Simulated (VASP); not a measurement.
Al2GaN3: single point with PBE

Crystal: Al2GaN3.

```
Al Ga N
1.0
     5.46853    0.00000    0.00000
    -2.73426    4.73588    0.00000
     0.00000    0.00000    5.10316
Al Ga N
4 2 6
Direct
  0.66880 0.00000 0.99726
  0.33120 0.33120 0.99726
  0.00000 0.66880 0.99726
  0.00000 0.00000 0.49864
  0.66667 0.33333 0.49852
  0.33333 0.66667 0.49852
  0.67553 0.00000 0.37155
  0.32447 0.32447 0.37155
  0.00000 0.67553 0.37155
  0.00000 0.00000 0.87386
  0.66667 0.33333 0.88702
  0.33333 0.66667 0.88702
```

```json
{
  "Program": "VASP 6.6.1",
  "Task": "single point",
  "Functional": "PBE",
  "Potentials or basis": "VASP PAW PBE potentials, release 64 (Al, Ga_d, N)",
  "Cutoff": "600 eV",
  "k mesh": "6 × 6 × 4",
  "Occupations": "gaussian, width 0.1 eV",
  "Spin": "no spin polarisation"
}
```

- Pressure: -0.3 GPa
- Largest force: 0.023 eV/Å
- Band gap on the k mesh: 3.21 eV

Forces on the atoms (eV/Å):
```
Al   0.000  0.000  0.002
Al   0.000  0.000  0.002
Al   0.000  0.000  0.002
Al   0.000  0.000  0.003
Ga   0.000  0.000 -0.001
Ga   0.000  0.000 -0.001
N    0.020  0.000 -0.013
N   -0.010 -0.017 -0.013
N   -0.010  0.017 -0.013
N    0.000  0.000 -0.006
N    0.000  0.000  0.019
N    0.000  0.000  0.019
```

Levels at points of the mesh, in eV from the valence-band top:
| k point | band 31 | band 32 | band 33 | band 34 | band 35 | band 36 | band 37 | band 38 |
| --- | --- | --- | --- | --- | --- | --- | --- | --- |
| (0.00, 0.00, 0.00) | -0.87 | 0.00 | 0.00 | 0.00 | 3.21 | 5.13 | 5.13 | 5.71 |
| (0.50, 0.00, 0.00) | -0.82 | -0.69 | -0.66 | -0.59 | 5.33 | 5.86 | 5.88 | 6.12 |
| (0.00, 0.00, 0.50) | -0.67 | -0.67 | -0.22 | -0.22 | 5.17 | 5.84 | 6.74 | 7.13 |
| (0.50, 0.00, 0.50) | -1.36 | -1.34 | -1.21 | -1.17 | 4.77 | 5.18 | 6.00 | 6.29 |

Wall time 5.4 min on 1 thread of Oxide Virtual Turin-like Processor (shared host), peak memory 0.35 GiB.
